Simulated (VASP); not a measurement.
Input of a VASP 6.6.1 run:

The input POSCAR:

```
As
1.0
    1.8944516603      1.0937621760      3.3654717488
   -1.8944516603      1.0937621760      3.3654717488
    0.0000000000     -2.1875243521      3.3654717488
As
2
Direct
    0.7700882050      0.7700882050      0.7700882050
    0.2299117950      0.2299117950      0.2299117950
```

Contents of INCAR.step1:

```
SYSTEM = As
  ALGO = Normal
  EDIFF = 1E-4
  ENCUT = 600
  GGA = PE
  ISMEAR = -1
  LASPH = .TRUE.
  LCHARG = .FALSE.
  LREAL = .FALSE.
  LWAVE = .TRUE.
  NELM = 80
  PREC = Accurate
  SIGMA = 0.02
```

Contents of INCAR.step2:

```
SYSTEM = As
  ALGO = Normal
  BPARAM = 11.95
  CPARAM = 0.0093
  EDIFF = 1E-6
  EDIFFG = -0.005
  ENCUT = 600
  IBRION = 2
  ISIF = 3
  ISMEAR = -1
  ISTART = 1
  IVDW_NL = 2
  LASPH = .TRUE.
  LCHARG = .FALSE.
  LMIXTAU = .TRUE.
  LREAL = .FALSE.
  LUSE_VDW = .TRUE.
  LWAVE = .FALSE.
  METAGGA = R2SCAN
  NELM = 80
  NSW = 80
  PREC = Accurate
  SIGMA = 0.02
```

KPOINTS

```
k-points
0
G
  8 8 8
  0 0 0
```

Potentials or basis: VASP PAW PBE potentials, release 64 (As).

Run with:

```bash
$ cat potpaw_PBE.64/As/POTCAR > POTCAR
$ cp INCAR.step1 INCAR
$ mpirun -np 1 vasp_std > vasp.out
$ cp INCAR.step2 INCAR
$ mpirun -np 1 vasp_std > vasp.out
```

What does it give for the relaxed cell?

a = 4.172 Å, b = 4.172 Å, c = 4.172 Å, α = 53.70°, β = 53.70°, γ = 53.70°.

Predict the band gap on the k mesh.

zero (bands 5 and 6 overlap by 0.50 eV).

What does it give for the space group after relaxing (to 0.1 Å)?

R-3m (No. 166).

Final structure:
```
As
1.0
     1.88413    1.08780    3.55970
    -1.88413    1.08780    3.55970
     0.00000   -2.17561    3.55970
As
2
Direct
  0.77369 0.77369 0.77369
  0.22631 0.22631 0.22631
```

 Zero-point motion and thermal expansion aren't in these numbers.

Timing: the VASP run behind this (2 atoms in its input) needed 19 min of wall time on one MPI rank of Intel Xeon Platinum 8488C (Sapphire Rapids). The host was shared, so the time is rough.
